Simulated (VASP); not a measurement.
# Te (P3_121) in VASP: a series of runs

Aim: see how the results for Te move with the level of theory and the settings. Levels: PBE, r2SCAN. Tasks: single point.

All numbers are computed with VASP 6.6.1; they aren't measurements. Logs are shortened: lines on timing, memory, paths and dates and some standing lists are left out, and cuts for length are marked.

## Step 1: The cell of the first run

Symmetry: P3_121, No. 152, trigonal system. Conventional cell: a = 4.454 Å, b = 4.454 Å, c = 5.924 Å, α = 90.00°, β = 90.00°, γ = 120.00°. Within 3.8 Å of Te (site symmetry 2) lie 6 Te at 2.86 to 3.47 Å.

## Step 2: Single point, PBE

The input, INCAR:

```
PREC = Accurate
ENCUT = 520
EDIFF = 1E-6
ISMEAR = 0
SIGMA = 0.014
LREAL = F
LASPH = T
NELM = 80
ALGO = Normal
ISIF = 2
LWAVE = F
LCHARG = F
GGA = PE
NBANDS = 16
```

The input, KPOINTS:

```
Automatic mesh
0
Gamma
  7 7 5
```

The input, POSCAR:

```
Te
1.0
    4.4540000000      0.0000000000      0.0000000000
   -2.2270000000      3.8572771485      0.0000000000
    0.0000000000      0.0000000000      5.9240000000
Te
3
Direct
    0.7310000000      0.7310000000      0.0000000000
    0.0000000000      0.2690000000      0.6666666667
    0.2690000000      0.0000000000      0.3333333333
```

Potentials or basis: VASP PAW PBE potentials, release 64 (Te).

The run is started by

```bash
> cat potpaw_PBE.64/Te/POTCAR > POTCAR
> mpirun -np 1 vasp_std > vasp.out
```

OUTCAR:

```text
PREC = Accurate
   ENCUT = 520
   EDIFF = 1E-6
   ISMEAR = 0
   LREAL = F
   LASPH = T
   NELM = 80
   ISIF = 2
   GGA = PE

 ion  position               nearest neighbor table
   1  0.731  0.731  0.000-   3 2.86   2 2.86   3 3.47   2 3.47   2 3.47   3 3.47
   2  0.000  0.269  0.667-   1 2.86   3 2.86   1 3.47   1 3.47   3 3.47   3 3.47
   3  0.269  0.000  0.333-   1 2.86   2 2.86   1 3.47   1 3.47   2 3.47   2 3.47

  LATTYP: Found a hexagonal cell.
 ALAT       =     4.4540000000
 C/A-ratio  =     1.3300404131

  Lattice vectors:

 A1 = (   4.4540000000,   0.0000000000,   0.0000000000)
 A2 = (  -2.2270000000,   3.8572771485,   0.0000000000)
 A3 = (   0.0000000000,   0.0000000000,   5.9240000000)

Analysis of symmetry for initial positions (statically):
=====================================================================
 Subroutine PRICEL returns:
 Original cell was already a primitive cell.

 Routine SETGRP: Setting up the symmetry group for a
 hexagonal supercell.

 Subroutine GETGRP returns: Found  6 space group operations
 (whereof  2 operations were pure point group operations)
 out of a pool of 24 trial point group operations.

The static configuration has the point symmetry C_2 .
 The point group associated with its full space group is D_3 .

Analysis of symmetry for dynamics (positions and initial velocities):
=====================================================================
 Subroutine PRICEL returns:
 Original cell was already a primitive cell.

 Routine SETGRP: Setting up the symmetry group for a
 hexagonal supercell.

 Subroutine GETGRP returns: Found  6 space group operations
 (whereof  2 operations were pure point group operations)
 out of a pool of 24 trial point group operations.

The dynamic configuration has the point symmetry C_2 .
 The point group associated with its full space group is D_3 .

 Subroutine INISYM returns: Found  6 space group operations
 (whereof  2 operations are pure point group operations),
 and found     1 'primitive' translations

----------------------------------------------------------------------------------------

                                     Primitive cell

  volume of cell :     101.7762

  direct lattice vectors                    reciprocal lattice vectors
     4.454000000  0.000000000  0.000000000     0.224517288  0.129625117  0.000000000
    -2.227000000  3.857277149  0.000000000     0.000000000  0.259250233  0.000000000
     0.000000000  0.000000000  5.924000000     0.000000000  0.000000000  0.168804862

  length of vectors
     4.454000000  4.454000000  5.924000000     0.259250233  0.259250233  0.168804862

  position of ions in fractional coordinates (direct lattice)
     0.731000000  0.731000000  0.000000000
     0.000000000  0.269000000  0.666666667
     0.269000000  0.000000000  0.333333333

  ion indices of the primitive-cell ions
   primitive index   ion index
                 1           1
                 2           2
                 3           3

----------------------------------------------------------------------------------------

 KPOINTS: Automatic mesh

Automatic generation of k-mesh.
 Grid dimensions read from file:
 generate k-points for:    7    7    5

 Generating k-lattice:

  Cartesian coordinates                     Fractional coordinates (reciprocal lattice)
     0.032073898  0.018517874  0.000000000     0.142857143  0.000000000  0.000000000
     0.000000000  0.037035748  0.000000000     0.000000000  0.142857143  0.000000000
     0.000000000  0.000000000  0.033760972     0.000000000  0.000000000  0.200000000

  Length of vectors
     0.037035748  0.037035748  0.033760972

  Shift w.r.t. Gamma in fractional coordinates (k-lattice)
     0.000000000  0.000000000  0.000000000

 Subroutine IBZKPT returns following result:
 ===========================================

 Found     32 irreducible k-points:

 Following reciprocal coordinates:
            Coordinates               Weight
  0.000000  0.000000  0.000000      1.000000
  0.142857  0.000000  0.000000      6.000000
  0.285714  0.000000  0.000000      6.000000
  0.428571  0.000000  0.000000      6.000000
  0.142857  0.142857  0.000000      6.000000
  0.285714  0.142857  0.000000     12.000000
[... 16 lines left out ...]
  0.000000  0.142857  0.400000      6.000000
  0.285714  0.000000  0.400000      6.000000
 [... further k-points ...]
   k-points           NKPTS =     32   k-points in BZ     NKDIM =     32   number of bands    NBANDS=     16
   number of dos      NEDOS =    301   number of ions     NIONS =      3
   total plane-waves  NPLWV =  62208
   dimension x,y,z NGX =    36 NGY =   36 NGZ =   48
   dimension x,y,z NGXF=    72 NGYF=   72 NGZF=   96
   ions per type =               3
   NGX,Y,Z   is equivalent  to a cutoff of  13.44, 13.44, 13.47 a.u.
   NGXF,Y,Z  is equivalent  to a cutoff of  26.87, 26.87, 26.94 a.u.
 SYSTEM =  unknown system
   PREC   = accura    normal or accurate (medium, high low for compatibility)
   ISTART =      0    job   : 0-new  1-cont  2-samecut
   ICHARG =      2    charge: 1-file 2-atom 10-const
   ISPIN  =      1    spin polarized calculation?
   LNONCOLLINEAR =      F non collinear calculations
   LSORBIT =      F    spin-orbit coupling
   LASPH  =      T    aspherical Exc in radial PAW
   ENCUT  =  520.0 eV  38.22 Ry    6.18 a.u.   8.28  8.28 11.01*2*pi/ulx,y,z
   NELM   =     80;   NELMIN=  2; NELMDL= -5     # of ELM steps
   EDIFF  = 0.1E-05   stopping-criterion for ELM
   LREAL  =      F    real-space projection
   EDIFFG = 0.1E-04   stopping-criterion for IOM
   NSW    =      0    number of steps for IOM
   IBRION =     -1    ionic relax: 0-MD 1-quasi-New 2-CG
   NFREE  =      0    steps in history (QN), initial steepest desc. (CG)
   ISIF   =      2    stress and relaxation
   ISYM   =      2    0-nonsym 1-usesym 2-fastsym
   POTIM  = 0.5000    time-step for ionic-motion
   TEBEG  =    0.0;   TEEND  =   0.0 temperature during run
   PSTRESS=    0.0 pullay stress
   NELECT =      18.0000    total number of electrons
   NUPDOWN=      -1.0000    fix difference up-down
   EMIN   =  10.00;   EMAX   =-10.00  energy-range for DOS
   EFERMI =   0.00;   METHOD = LEGACY
   ISMEAR =     0;   SIGMA  =   0.01  broadening in eV -4-tet -1-fermi 0-gaus
   EFERMI_NEDOS =   21; number of points for ismear=-14 and -15
   IALGO  =     38    algorithm
   IMIX   =      4    mixing-type and parameters
     AMIX     =   0.40;   BMIX     =  1.00
     AMIX_MAG =   1.60;   BMIX_MAG =  1.00
  volume/ion in A,a.u.               =      33.93       228.94
  Fermi-wavevector in a.u.,A,eV,Ry     =   0.918933  1.736531 11.489263  0.844437
  Thomas-Fermi vector in A             =   2.044070
   LORBIT       =      0    0 simple, 1 ext, 2 COOP (PROOUT), +10 PAW based schemes
   GGA     = PE    functional components
   LHFCALC =     F    Hartree Fock is set to
   AEXX    =    0.0000 exact exchange contribution
   IVDW    =     0    specifies the selected vdW correction
   LEPSILON=     F    determine dielectric tensor
   LRPA    =     F    only Hartree local field effects (RPA)
 non-spin polarized calculation
 Gauss-broadening in eV      SIGMA  =   0.01
  energy-cutoff  :      520.00
  volume of cell :      101.78
 maximum number of plane-waves:      2757
 NGX is ok and might be reduce to    36

 number of electron      17.9999999 magnetization

 Free energy of the ion-electron system (eV)
  ---------------------------------------------------
  ext. energy  EPLUGINS =         0.00000000
  ---------------------------------------------------
  free energy    TOTEN  =        -9.41704950 eV

  energy without entropy =       -9.41704950  energy(sigma->0) =       -9.41704950

 E-fermi :   5.9017     XC(G=0):  -9.0718

 val. band max:        5.7932240426   @ k =   0.2857   0.2857   0.4000
 cond. band min:       6.4207393206   @ k =   0.0000   0.0000   0.4000
 fundamental gap:      0.6275152780
 Fermi energy:         5.9017277451

 k-point     1 :       0.0000    0.0000    0.0000
  band No.  band energies     occupation
      1      -7.6623      2.00000
      2      -4.3597      2.00000
      3      -4.3597      2.00000
      4       2.8942      2.00000
      5       3.2079      2.00000
      6       3.2079      2.00000
[... 8 lines left out ...]
     15      11.9404      0.00000
     16      12.2244      0.00000

 k-point     2 :       0.1429    0.0000    0.0000
  band No.  band energies     occupation
      1      -7.5250      2.00000
      2      -4.4048      2.00000
      3      -4.3223      2.00000
      4       2.0184      2.00000
      5       2.6122      2.00000
      6       2.9200      2.00000
[... 8 lines left out ...]
     15      12.0422      0.00000
     16      12.3773      0.00000

 k-point     3 :       0.2857    0.0000    0.0000
  band No.  band energies     occupation
      1      -7.1471      2.00000
      2      -4.6286      2.00000
      3      -4.2283      2.00000
      4       1.2196      2.00000
      5       1.9240      2.00000
      6       2.4623      2.00000
[... 8 lines left out ...]
     15      12.6033      0.00000
     16      13.4052      0.00000

 k-point     4 :       0.4286    0.0000    0.0000
  band No.  band energies     occupation
      1      -6.6998      2.00000
      2      -5.0161      2.00000
      3      -4.1433      2.00000
      4       1.0925      2.00000
      5       1.5656      2.00000
      6       2.2601      2.00000
[... 8 lines left out ...]
     15      14.0236      0.00000
     16      14.6123      0.00000
[... 324 lines left out ...]
 k-point    22 :       0.1429    0.0000    0.4000
  band No.  band energies     occupation
      1      -6.9674      2.00000
      2      -6.2829      2.00000
      3      -2.6654      2.00000
      4       1.9988      2.00000
      5       2.9635      2.00000
      6       3.2401      2.00000
[... 8 lines left out ...]
     15      11.6032      0.00000
     16      12.3454      0.00000

 k-point    23 :       0.0000    0.1429    0.4000
  band No.  band energies     occupation
      1      -6.9621      2.00000
      2      -6.2928      2.00000
      3      -2.6401      2.00000
      4       1.9184      2.00000
      5       2.6546      2.00000
      6       3.1717      2.00000
[... 8 lines left out ...]
     15      11.8177      0.00000
     16      12.5968      0.00000

 k-point    24 :       0.2857    0.0000    0.4000
  band No.  band energies     occupation
      1      -6.6546      2.00000
      2      -5.9799      2.00000
      3      -3.3543      2.00000
      4       1.4187      2.00000
      5       2.4738      2.00000
      6       2.6807      2.00000
[... 8 lines left out ...]
     15      11.9494      0.00000
     16      12.5828      0.00000

 [... further k-points ...]

------------------------ aborting loop because EDIFF is reached ----------------------------------------

  FORCE on cell =-STRESS in cart. coord.  units (eV):
  Direction    XX          YY          ZZ          XY          YZ          ZX
  --------------------------------------------------------------------------------------
  -------------------------------------------------------------------------------------
  Total        0.8342694      0.8342694      1.1027706     -0.0000000      0.0000000      0.0000000
  in kB       13.1332063     13.1332063     17.3599969     -0.0000000      0.0000000      0.0000000
  external PRESSURE =      14.5421365 kB  Pullay stress =       0.0000000 kB

 VOLUME and BASIS-vectors are now :
 -----------------------------------------------------------------------------
  energy-cutoff  :      520.00
  volume of cell :      101.78
      direct lattice vectors                 reciprocal lattice vectors
     4.454000000  0.000000000  0.000000000     0.224517288  0.129625117  0.000000000
    -2.227000000  3.857277149  0.000000000     0.000000000  0.259250233  0.000000000
     0.000000000  0.000000000  5.924000000     0.000000000  0.000000000  0.168804862

 POSITION                                       TOTAL-FORCE (eV/Angst)
 -----------------------------------------------------------------------------------
      1.62794      2.81967      0.00000        -0.079977     -0.138524      0.000000
     -0.59906      1.03761      3.94933        -0.079977      0.138524      0.000000
      1.19813      0.00000      1.97467         0.159954     -0.000000      0.000000
 -----------------------------------------------------------------------------------
    total drift:                               -0.000000     -0.000000      0.000000

  FREE ENERGIE OF THE ION-ELECTRON SYSTEM (eV)
  ---------------------------------------------------
  free  energy   TOTEN  =        -9.4170494984 eV

  energy  without entropy=       -9.4170494984  energy(sigma->0) =       -9.41704950
```

It took 22 s on 1 thread of AMD EPYC 9R45 (Zen 5), shared host; peak memory 0.21 GiB.

What came out:

| Quantity | Value |
| --- | --- |
| Free energy | -9.4170 eV |
| Pressure | 1.5 GPa |
| Largest force | 0.160 eV/Å |
| Band gap on the k mesh | 0.63 eV (least direct gap 0.78 eV) |

Forces on the atoms (eV/Å):
```
Te  -0.080 -0.139  0.000
Te  -0.080  0.139  0.000
Te   0.160  0.000  0.000
```

Levels at points of the mesh, in eV from the valence-band top:
```tsv
k point	band 5	band 6	band 7	band 8	band 9	band 10	band 11	band 12	band 13	band 14
(0.00, 0.00, 0.00)	-2.59	-2.59	-1.52	-1.52	-0.69	1.17	1.17	1.77	5.12	5.12
```

Caveat: spin-orbit coupling is left out, which moves the levels of the heavy elements. A k mesh can miss the band edges.

(Continued in part 2 of 2.)
